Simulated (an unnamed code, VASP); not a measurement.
# CaGaC4N4 in VASP and in the unnamed code

```
CELL_PARAMETERS angstrom
6.09220 0.00000 0.00000
0.00000 6.09220 0.00000
0.00000 0.00000 6.09220
ATOMIC_POSITIONS crystal
Ca 0.50000 0.50000 0.50000
Ga 0.00000 0.00000 0.00000
C 0.17968 0.17968 0.17968
C 0.17968 0.82032 0.82032
C 0.82032 0.17968 0.82032
C 0.82032 0.82032 0.17968
N 0.29056 0.29056 0.29056
N 0.29056 0.70944 0.70944
N 0.70944 0.29056 0.70944
N 0.70944 0.70944 0.29056
```

Alike in both runs: task single point; functional PBE; k mesh 4 × 4 × 4; occupations gaussian, width 0.1 eV; no spin polarisation.

|  | VASP | unnamed code |
| --- | --- | --- |
| version | VASP 6.6.1 | unnamed code |
| potentials or method | VASP PAW PBE potentials, release 64 (Ca_sv, Ga_d, C, N) | scalar-relativistic, plane waves, PAW |
| plane-wave cutoff (eV) | 520 | 420 |
| valence electrons in the cell | 59 | 59 |

The unnamed code gave:

| Quantity | Value |
| --- | --- |
| gap on the k mesh at the Fermi level (eV) | none |
| pressure (GPa) | 5.4 |
| rms of the force components (eV/Å) | 0.379 |

Task: What did VASP give for the same quantities?

Result: gap on the k mesh at the Fermi level (eV): none; pressure (GPa): 5.7; rms of the force components (eV/Å): 0.175.

Atom by atom the forces differ by 0.204 eV/Å (rms over components). A gap of «none» marks a metal or a gap that the smearing closes. One of these differences is far larger than is usual between the two programs; its cause wasn't traced. The functional is the same, so the differences come from potentials, cutoffs and numerics.

Noted on VASP's run: the standard files for N, O and F lose accuracy on very short bonds.

Cost of the runs:

- unnamed code: 4.6 s of wall time on 1 thread of an Intel Xeon 6975P-C (Granite Rapids), started by `dft run input.yaml --threads 1 --pin off --max-ram 2560MiB --backend cpu --events-out ev --progress --plain --runs-dir out`.

Each run was timed once on a shared host, so it is rough. A time includes anything else that the run computed. The unnamed code was a development build.
